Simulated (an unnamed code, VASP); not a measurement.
## SiO2: VASP beside the unnamed code

```
Si O
1.0
    -0.02897    3.56504    3.61491
     3.61172    3.56366   -0.02616
    -3.64140    7.18358   -3.63700
Si O
4 8
Direct
  0.39974 0.35038 0.87485
  0.85066 0.89990 0.37482
  0.01968 0.97964 0.99997
  0.47992 0.51999 0.50004
  0.69828 0.07589 0.94739
  0.13109 0.75309 0.47315
  0.15836 0.21576 0.89135
  0.71720 0.65733 0.39164
  0.25231 0.62980 0.97421
  0.57616 0.19761 0.44827
  0.49692 0.47186 0.68726
  0.96969 0.99874 0.18705
```

Change from the starting cell: cell x2, atoms moved at random (sigma 0.15 Å) and cell strained at random (1.5 %), then relaxed without symmetry.

Alike in both runs: functional PBE; k mesh 4 × 4 × 4; occupations gaussian, width 0.1 eV; no spin polarisation.

The unnamed code relaxed the structure, and its values are those at the end. VASP's run is a single point on that final structure, the one shown.

```csv
,VASP,unnamed code
version,VASP 6.6.1,unnamed code
potentials or method,"VASP PAW PBE potentials, release 64 (Si, O)","scalar-relativistic, plane waves, PAW"
plane-wave cutoff (eV),520,420
valence electrons in the cell,64,64
```

```csv
,VASP,unnamed code,unnamed code less VASP
gap on the k mesh at the Fermi level (eV),5.56,5.56,+0.001
least direct gap on the mesh (eV),5.59,5.60,+0.001
pressure (GPa),0.0,0.0,-0.08
rms of the force components (eV/Å),0.003,0.001,-0.0022
```

The functional is the same, so the differences come from potentials, cutoffs and numerics.

Run times:

|  | VASP | unnamed code |
| --- | --- | --- |
| wall time | not given | 6.1 min |
| run on | 1 core | 1 thread |
| processor | Intel Xeon Platinum 8375C (Ice Lake) | Intel Xeon Platinum 8488C (Sapphire Rapids) |
| launch command | `mpirun -np 1 vasp_std > vasp.out` | `dft run input.yaml --threads 1 --pin off --max-ram 2560MiB --backend cpu --events-out ev --progress --plain --runs-dir out` |

Each run was timed once on a host shared with other jobs, which can slow it. The unnamed code's time covers its whole relaxation, of 18 steps. The unnamed code was a development build. These times show the scale of the cost.
